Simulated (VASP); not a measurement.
Input of a VASP 6.6.1 run:

INCAR

```
  ALGO = Normal
  EDIFF = 1E-8
  ENCUT = 520
  IBRION = 8
  ISIF = 2
  ISMEAR = -1
  LASPH = T
  LCHARG = T
  LREAL = F
  LWAVE = F
  NBANDS = 16
  NELM = 100
  NSW = 1
  PREC = Accurate
  SIGMA = 0.15
```

Contents of KPOINTS:

```
k-points
0
Gamma
  18 18 14
```

Contents of POSCAR:

```
CrB2
1.0
    2.9416025938      0.0000000000      0.0000000000
   -1.4708012969      2.5475025741      0.0000000000
    0.0000000000      0.0000000000      2.8538664798
Cr B
1 2
Direct
    0.0000000000      0.0000000000      0.0000000000
    0.3333333333      0.6666666667      0.5000000000
    0.6666666667      0.3333333333      0.5000000000
```

Potentials or basis: VASP PAW LDA potentials, release 64 (Cr_pv, B).

Launch:

```console
$ cat potpaw_LDA.64/Cr_pv/POTCAR potpaw_LDA.64/B/POTCAR > POTCAR
$ mpirun -np 1 vasp_std > vasp.out
```

Problem. What does it give for the highest phonon frequency at Γ?

Solution. 957 cm⁻¹.

Phonon frequencies in cm⁻¹ (negative: imaginary):
```tsv
q point	frequencies
(0.000, 0.000, 0.000)	0 0 0 448 448 460 559 957 957
```

Caveat: the cell stands under pressure or tension, which shifts response properties; the run has no spin polarisation. Spin polarisation is off, so any magnetic state and its effect on volume and gap are missing.

Run time: the LDA phonon run behind this needed 9.8 min on one MPI rank of Intel Xeon 6975P-C (Granite Rapids). The host was shared with other jobs, which can slow a run.
